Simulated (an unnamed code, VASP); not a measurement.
Two plane-wave programs on W2C5F

```
CELL_PARAMETERS angstrom
3.15539 0.00000 0.00000
0.00000 3.15539 0.00000
0.00000 0.00000 6.99492
ATOMIC_POSITIONS crystal
W 0.00000 0.00000 0.00000
W 0.50000 0.50000 0.50000
C 0.00000 0.50000 0.25118
C 0.50000 0.00000 0.74882
C 0.50000 0.00000 0.25118
C 0.00000 0.50000 0.74882
C 0.50000 0.50000 0.00000
F 0.00000 0.00000 0.50000
```

Change from the starting cell: species swapped into the Al5CuMo2 type (P4/mmm, No. 123).

Alike in both runs: task relaxation of cell and atoms; functional PBE; k mesh 6 × 6 × 4; occupations gaussian, width 0.1 eV; no spin polarisation.

```csv
,VASP,unnamed code
version,VASP 6.6.1,unnamed code
potentials or method,"VASP PAW PBE potentials, release 64 (W_sv, C, F)","scalar-relativistic, plane waves, PAW"
plane-wave cutoff (eV),600,420
valence electrons in the cell,55,55
```

VASP gave:

* gap on the k mesh at the Fermi level, each at its own relaxed structure (eV): none
* relaxed volume (Å³/atom): 8.71
* relaxed length of the cell vector where the two differ most in proportion (Å): 3.137

Question: What did the unnamed code give for the same quantities?

Answer: gap on the k mesh at the Fermi level, each at its own relaxed structure (eV): none; relaxed volume (Å³/atom): 8.70; relaxed length of the cell vector where the two differ most in proportion (Å): 3.133.

A gap of «none» marks a metal or a gap that the smearing closes.

Spin-orbit coupling is off throughout.

How long it took:

- unnamed code: 29 s of wall time on 1 thread of an Arm Neoverse V1, started by `dft run input.yaml --threads 1 --pin off --max-ram 2560MiB --backend cpu --events-out ev --progress --plain --runs-dir out`.

Each time is that of a single run on a host shared with other jobs, which can slow it. The unnamed code's time covers its whole relaxation, of 6 steps. The unnamed code was a development build.
